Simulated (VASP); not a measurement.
**TeWO: single point with r2SCAN**

The system is TeWO, a slab with vacuum.

```
W O Te
1.0
     3.17296    0.00000    0.00000
    -1.58648    2.74786    0.00000
     0.00000    0.00000   30.64549
W O Te
1 1 1
Direct
  0.33333 0.66667 0.30339
  0.66667 0.33333 0.33811
  0.66667 0.33333 0.23954
```

```json
{
 "Program": "VASP 6.6.1",
 "Task": "single point",
 "Functional": "r2SCAN",
 "Potentials or basis": "VASP PAW PBE potentials, release 64 (W_sv, O, Te)",
 "Cutoff": "520 eV",
 "k mesh": "12 × 12 × 1",
 "Occupations": "fermi-dirac, width 0.02 eV",
 "Spin": "no spin polarisation",
 "Dipole correction": "yes",
 "Further INCAR settings": "ALGO = Normal; EDIFF = 1e-06; NBANDS = 20"
}
```

The largest force is 0.128 eV/Å and the band gap on the k mesh is 0.86 eV (least direct gap 1.86 eV).

Forces in eV/Å, atoms in the order of the input:
```
W    0.000  0.000 -0.097
O    0.000  0.000  0.128
Te   0.000  0.000 -0.031
```

Levels at points of the mesh, in eV from the valence-band top:
| k point | band 10 | band 11 | band 12 | band 13 | band 14 | band 15 | band 16 | band 17 |
| --- | --- | --- | --- | --- | --- | --- | --- | --- |
| (0.00, 0.00, 0.00) | -4.65 | -1.24 | -1.24 | 0.00 | 2.35 | 2.35 | 2.77 | 3.65 |
| (0.50, 0.00, 0.00) | -5.16 | -3.34 | -1.63 | -1.28 | 0.86 | 2.26 | 2.83 | 4.07 |

Run time: 5.2 min on 1 thread of Intel(R) Xeon(R) 6975P-C (Granite Rapids) (shared host), peak memory 0.45 GiB.

Caveat: the PAW data sets were made with another functional, which shifts forces and pressure a little; spin-orbit coupling is left out, which moves the levels of the heavy elements.
